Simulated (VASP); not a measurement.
# CdC4 (Pm-3m) in VASP: notebook

CdC4 is run at these levels: PBE; tasks: single point, relaxation of cell and atoms.

Everything below comes from runs of VASP 6.6.1. Logs are shortened: lines on timing, memory, paths and dates and some standing lists are left out, and cuts for length are marked.

## 1. The cell of the first run

Symmetry: Pm-3m, No. 221, cubic system. Conventional cell: a = 4.012 Å, b = 4.012 Å, c = 4.012 Å, α = 90.00°, β = 90.00°, γ = 90.00°. Within 3.7 Å of Cd (site symmetry m-3m) lie 20 C at 2.84 to 3.47 Å. C (site symmetry 4/mmm) has 2 C at 2.01 Å within 2.7 Å. C (site symmetry m-3m) has 6 C at 2.01 Å within 2.7 Å.

The cell was generated, and may not be a known phase.

## 2. Single point, PBE

Input file INCAR:

```
SYSTEM = CdC4
ALGO     = Normal         ! electronic algorithm
EDIFF    = 1E-6           ! SCF threshold, eV
ENCUT    = 520            ! plane-wave cutoff, eV
GGA      = PE             ! functional
ISIF     = 2              ! what is computed and relaxed
ISMEAR   = 0              ! smearing method
LASPH    = .TRUE.         ! aspherical terms in the spheres
LCHARG   = .FALSE.        ! write CHGCAR
LREAL    = .FALSE.        ! projectors in reciprocal space
LWAVE    = .FALSE.        ! write WAVECAR
NBANDS   = 22             ! bands
NELM     = 80             ! most SCF steps
PREC     = Accurate       ! precision mode
SIGMA    = 0.1            ! smearing width, eV
```

Input file KPOINTS:

```
k-points
0
G
  4 4 4
  0 0 0
```

Input file POSCAR:

```
CdC4
1.0
    4.0116283300      0.0000000000      0.0000000000
    0.0000000000      4.0116283300      0.0000000000
    0.0000000000      0.0000000000      4.0116283300
Cd C
1 4
Direct
    0.5000000000      0.5000000000      0.5000000000
    0.5000000000      0.0000000000      0.0000000000
    0.0000000000      0.5000000000      0.0000000000
    0.0000000000      0.0000000000      0.5000000000
    0.0000000000      0.0000000000      0.0000000000
```

Potentials or basis: VASP PAW PBE potentials, release 64 (Cd, C).

Launch:

```bash
cat potpaw_PBE.64/Cd/POTCAR potpaw_PBE.64/C/POTCAR > POTCAR
mpirun -np 1 vasp_std > vasp.out
```

OUTCAR:

```text
SYSTEM = CdC4
   EDIFF = 1E-6
   ENCUT = 520
   GGA = PE
   ISIF = 2
   ISMEAR = 0
   LASPH = .TRUE.
   LREAL = .FALSE.
   NELM = 80
   PREC = Accurate

 ion  position               nearest neighbor table
   1  0.500  0.500  0.500-   2 2.84   3 2.84   4 2.84   2 2.84   3 2.84   2 2.84   4 2.84   2 2.84
                             3 2.84   4 2.84   3 2.84   4 2.84
   2  0.500  0.000  0.000-   5 2.01   5 2.01   1 2.84   1 2.84   1 2.84   1 2.84
   3  0.000  0.500  0.000-   5 2.01   5 2.01   1 2.84   1 2.84   1 2.84   1 2.84
   4  0.000  0.000  0.500-   5 2.01   5 2.01   1 2.84   1 2.84   1 2.84   1 2.84
   5  0.000  0.000  0.000-   2 2.01   3 2.01   4 2.01   4 2.01   3 2.01   2 2.01

  LATTYP: Found a simple cubic cell.
 ALAT       =     4.0116283300

  Lattice vectors:

 A1 = (   4.0116283300,   0.0000000000,   0.0000000000)
 A2 = (   0.0000000000,   4.0116283300,   0.0000000000)
 A3 = (   0.0000000000,   0.0000000000,   4.0116283300)

Analysis of symmetry for initial positions (statically):
=====================================================================
 Subroutine PRICEL returns:
 Original cell was already a primitive cell.

 Routine SETGRP: Setting up the symmetry group for a
 simple cubic supercell.

 Subroutine GETGRP returns: Found 48 space group operations
 (whereof 48 operations were pure point group operations)
 out of a pool of 48 trial point group operations.

The static configuration has the point symmetry O_h .

Analysis of symmetry for dynamics (positions and initial velocities):
=====================================================================
 Subroutine PRICEL returns:
 Original cell was already a primitive cell.

 Routine SETGRP: Setting up the symmetry group for a
 simple cubic supercell.

 Subroutine GETGRP returns: Found 48 space group operations
 (whereof 48 operations were pure point group operations)
 out of a pool of 48 trial point group operations.

The dynamic configuration has the point symmetry O_h .

 Subroutine INISYM returns: Found 48 space group operations
 (whereof 48 operations are pure point group operations),
 and found     1 'primitive' translations

----------------------------------------------------------------------------------------

                                     Primitive cell

  volume of cell :      64.5598

  direct lattice vectors                    reciprocal lattice vectors
     4.011628330  0.000000000  0.000000000     0.249275336  0.000000000  0.000000000
     0.000000000  4.011628330  0.000000000     0.000000000  0.249275336  0.000000000
     0.000000000  0.000000000  4.011628330     0.000000000  0.000000000  0.249275336

  length of vectors
     4.011628330  4.011628330  4.011628330     0.249275336  0.249275336  0.249275336

  position of ions in fractional coordinates (direct lattice)
     0.500000000  0.500000000  0.500000000
     0.500000000  0.000000000  0.000000000
     0.000000000  0.500000000  0.000000000
     0.000000000  0.000000000  0.500000000
     0.000000000  0.000000000  0.000000000

  ion indices of the primitive-cell ions
   primitive index   ion index
                 1           1
                 2           2
                 3           3
                 4           4
                 5           5

----------------------------------------------------------------------------------------

 KPOINTS: k-points

Automatic generation of k-mesh.
 Grid dimensions read from file:
 generate k-points for:    4    4    4

 Generating k-lattice:

  Cartesian coordinates                     Fractional coordinates (reciprocal lattice)
     0.062318834  0.000000000  0.000000000     0.250000000  0.000000000  0.000000000
     0.000000000  0.062318834  0.000000000     0.000000000  0.250000000  0.000000000
     0.000000000  0.000000000  0.062318834     0.000000000  0.000000000  0.250000000

  Length of vectors
     0.062318834  0.062318834  0.062318834

  Shift w.r.t. Gamma in fractional coordinates (k-lattice)
     0.000000000  0.000000000  0.000000000

 Subroutine IBZKPT returns following result:
 ===========================================

 Found     10 irreducible k-points:

 Following reciprocal coordinates:
            Coordinates               Weight
  0.000000  0.000000  0.000000      1.000000
  0.250000  0.000000  0.000000      6.000000
  0.500000  0.000000  0.000000      3.000000
  0.250000  0.250000  0.000000     12.000000
  0.500000  0.250000  0.000000     12.000000
  0.500000  0.500000  0.000000      3.000000
  0.250000  0.250000  0.250000      8.000000
  0.500000  0.250000  0.250000     12.000000
  0.500000  0.500000  0.250000      6.000000
  0.500000  0.500000  0.500000      1.000000
   k-points           NKPTS =     10   k-points in BZ     NKDIM =     10   number of bands    NBANDS=     22
   number of dos      NEDOS =    301   number of ions     NIONS =      5
   total plane-waves  NPLWV =  27000
   dimension x,y,z NGX =    30 NGY =   30 NGZ =   30
   dimension x,y,z NGXF=    60 NGYF=   60 NGZF=   60
   ions per type =               1   4
   NGX,Y,Z   is equivalent  to a cutoff of  12.43, 12.43, 12.43 a.u.
   NGXF,Y,Z  is equivalent  to a cutoff of  24.86, 24.86, 24.86 a.u.
 SYSTEM =  CdC4
   PREC   = accura    normal or accurate (medium, high low for compatibility)
   ISTART =      0    job   : 0-new  1-cont  2-samecut
   ICHARG =      2    charge: 1-file 2-atom 10-const
   ISPIN  =      1    spin polarized calculation?
   LNONCOLLINEAR =      F non collinear calculations
   LSORBIT =      F    spin-orbit coupling
   LASPH  =      T    aspherical Exc in radial PAW
   ENCUT  =  520.0 eV  38.22 Ry    6.18 a.u.   7.46  7.46  7.46*2*pi/ulx,y,z
   NELM   =     80;   NELMIN=  2; NELMDL= -5     # of ELM steps
   EDIFF  = 0.1E-05   stopping-criterion for ELM
   LREAL  =      F    real-space projection
[... 7 lines left out ...]
   TEBEG  =    0.0;   TEEND  =   0.0 temperature during run
   PSTRESS=    0.0 pullay stress
   NELECT =      28.0000    total number of electrons
   NUPDOWN=      -1.0000    fix difference up-down
   EMIN   =  10.00;   EMAX   =-10.00  energy-range for DOS
   EFERMI =   0.00;   METHOD = LEGACY
   ISMEAR =     0;   SIGMA  =   0.10  broadening in eV -4-tet -1-fermi 0-gaus
   EFERMI_NEDOS =   21; number of points for ismear=-14 and -15
   IALGO  =     38    algorithm
   IMIX   =      4    mixing-type and parameters
     AMIX     =   0.40;   BMIX     =  1.00
     AMIX_MAG =   1.60;   BMIX_MAG =  1.00
  volume/ion in A,a.u.               =      12.91        87.13
  Fermi-wavevector in a.u.,A,eV,Ry     =   1.239196  2.341742 20.893212  1.535608
  Thomas-Fermi vector in A             =   2.373690
   LORBIT       =      0    0 simple, 1 ext, 2 COOP (PROOUT), +10 PAW based schemes
   GGA     = PE    functional components
   LHFCALC =     F    Hartree Fock is set to
   AEXX    =    0.0000 exact exchange contribution
   IVDW    =     0    specifies the selected vdW correction
   LEPSILON=     F    determine dielectric tensor
   LRPA    =     F    only Hartree local field effects (RPA)
 non-spin polarized calculation
 Gauss-broadening in eV      SIGMA  =   0.10
  energy-cutoff  :      520.00
  volume of cell :       64.56
 maximum number of plane-waves:      1763
 NGX is ok and might be reduce to    30

 number of electron      27.9999995 magnetization

 Free energy of the ion-electron system (eV)
  ---------------------------------------------------
  ext. energy  EPLUGINS =         0.00000000
  ---------------------------------------------------
  free energy    TOTEN  =       -20.42992439 eV

  energy without entropy =      -20.40365164  energy(sigma->0) =      -20.41678802

 E-fermi :   2.7739     XC(G=0): -10.7775

 val. band max:        2.7670232395   @ k =   0.5000   0.5000   0.0000
 cond. band min:       2.7904393576   @ k =   0.2500   0.2500   0.0000
 fundamental gap:      0.0234161181
 Fermi energy:         2.7739025557

 k-point     1 :       0.0000    0.0000    0.0000
  band No.  band energies     occupation
      1     -11.4777      2.00000
      2      -5.9545      2.00000
      3      -5.9545      2.00000
      4      -5.1309      2.00000
      5      -5.1309      2.00000
      6      -5.1309      2.00000
[... 14 lines left out ...]
     21      11.5218      0.00000
     22      11.5218      0.00000

 k-point     2 :       0.2500    0.0000    0.0000
  band No.  band energies     occupation
      1     -11.1306      2.00000
      2      -6.8385      2.00000
      3      -5.7364      2.00000
      4      -5.2435      2.00000
      5      -5.2435      2.00000
      6      -5.1271      2.00000
[... 14 lines left out ...]
     21      11.3500      0.00000
     22      11.4904      0.00000

 k-point     3 :       0.5000    0.0000    0.0000
  band No.  band energies     occupation
      1     -10.6126      2.00000
      2      -7.9887      2.00000
      3      -5.3602      2.00000
      4      -5.3424      2.00000
      5      -5.3424      2.00000
      6      -5.1234      2.00000
[... 14 lines left out ...]
     21       9.5653      0.00000
     22      11.6282      0.00000

 k-point     4 :       0.2500    0.2500    0.0000
  band No.  band energies     occupation
      1     -10.7928      2.00000
      2      -6.7523      2.00000
      3      -6.4776      2.00000
      4      -5.2953      2.00000
      5      -5.2407      2.00000
      6      -5.1981      2.00000
[... 14 lines left out ...]
     21      10.0210      0.00000
     22      10.9540      0.00000

 k-point     5 :       0.5000    0.2500    0.0000
  band No.  band energies     occupation
      1     -10.2900      2.00000
      2      -7.7344      2.00000
      3      -6.3713      2.00000
      4      -5.3134      2.00000
      5      -5.3042      2.00000
      6      -5.1964      2.00000
[... 14 lines left out ...]
     21       9.7773      0.00000
     22      10.5556      0.00000

 k-point     6 :       0.5000    0.5000    0.0000
  band No.  band energies     occupation
      1      -9.8064      2.00000
      2      -7.4186      2.00000
      3      -7.4186      2.00000
      4      -5.3296      2.00000
      5      -5.2660      2.00000
      6      -5.2660      2.00000
[... 14 lines left out ...]
     21       7.1564      0.00000
     22       9.5627      0.00000

 k-point     7 :       0.2500    0.2500    0.2500
  band No.  band energies     occupation
      1     -10.4550      2.00000
      2      -6.7321      2.00000
      3      -6.7321      2.00000
      4      -5.3205      2.00000
      5      -5.2415      2.00000
      6      -5.2415      2.00000
[... 14 lines left out ...]
     21       9.3609      0.00000
     22       9.8641      0.00000

 k-point     8 :       0.5000    0.2500    0.2500
  band No.  band energies     occupation
      1      -9.9441      2.00000
      2      -7.5932      2.00000
      3      -6.7188      2.00000
      4      -5.3970      2.00000
      5      -5.2258      2.00000
      6      -5.2002      2.00000
[... 14 lines left out ...]
     21       9.4577      0.00000
     22      10.2403      0.00000

 k-point     9 :       0.5000    0.5000    0.2500
  band No.  band energies     occupation
      1      -9.3940      2.00000
      2      -7.4482      2.00000
      3      -7.4482      2.00000
      4      -6.0249      2.00000
      5      -5.1848      2.00000
      6      -5.0474      2.00000
[... 14 lines left out ...]
     21       7.0184      0.00000
     22      10.0029      0.00000

 k-point    10 :       0.5000    0.5000    0.5000
  band No.  band energies     occupation
      1      -8.5528      2.00000
      2      -7.4755      2.00000
      3      -7.4755      2.00000
      4      -7.4755      2.00000
      5      -5.0385      2.00000
      6      -5.0385      2.00000
[... 14 lines left out ...]
     21       5.8010      0.00000
     22       8.2897      0.00000

------------------------ aborting loop because EDIFF is reached ----------------------------------------

  FORCE on cell =-STRESS in cart. coord.  units (eV):
  Direction    XX          YY          ZZ          XY          YZ          ZX
  --------------------------------------------------------------------------------------
  -------------------------------------------------------------------------------------
  Total       -8.9061643     -8.9061643     -8.9061643     -0.0000000      0.0000000     -0.0000000
  in kB     -221.0238883   -221.0238883   -221.0238883     -0.0000000      0.0000000     -0.0000000
  external PRESSURE =    -221.0238883 kB  Pullay stress =       0.0000000 kB

 VOLUME and BASIS-vectors are now :
 -----------------------------------------------------------------------------
  energy-cutoff  :      520.00
  volume of cell :       64.56
      direct lattice vectors                 reciprocal lattice vectors
     4.011628330  0.000000000  0.000000000     0.249275336  0.000000000  0.000000000
     0.000000000  4.011628330  0.000000000     0.000000000  0.249275336  0.000000000
     0.000000000  0.000000000  4.011628330     0.000000000  0.000000000  0.249275336

 POSITION                                       TOTAL-FORCE (eV/Angst)
 -----------------------------------------------------------------------------------
      2.00581      2.00581      2.00581         0.000000      0.000000      0.000000
      2.00581      0.00000      0.00000         0.000000      0.000000      0.000000
      0.00000      2.00581      0.00000         0.000000      0.000000      0.000000
      0.00000      0.00000      2.00581         0.000000      0.000000      0.000000
      0.00000      0.00000      0.00000         0.000000      0.000000      0.000000
 -----------------------------------------------------------------------------------
    total drift:                                0.000000      0.000000      0.000000

  FREE ENERGIE OF THE ION-ELECTRON SYSTEM (eV)
  ---------------------------------------------------
  free  energy   TOTEN  =       -20.4299243932 eV

  energy  without entropy=      -20.4036516442  energy(sigma->0) =      -20.41678802
```

Wall time 6.8 s (1 thread of Intel Xeon 6975P-C (Granite Rapids), shared host); peak memory 0.16 GiB.

Results:

| Property | Result |
| --- | --- |
| Free energy | -20.4299 eV |
| Pressure | -22.1 GPa |
| Band gap on the k mesh | zero (bands 14 and 15 overlap by 2.04 eV) |

Caveat: the k points lie up to 0.39 Å⁻¹ apart, too coarse for converged energies and pressures of a metal.

(Continued in part 2 of 3.)

The gap in the log of VASP goes by the Fermi energy; the results here count the filled bands.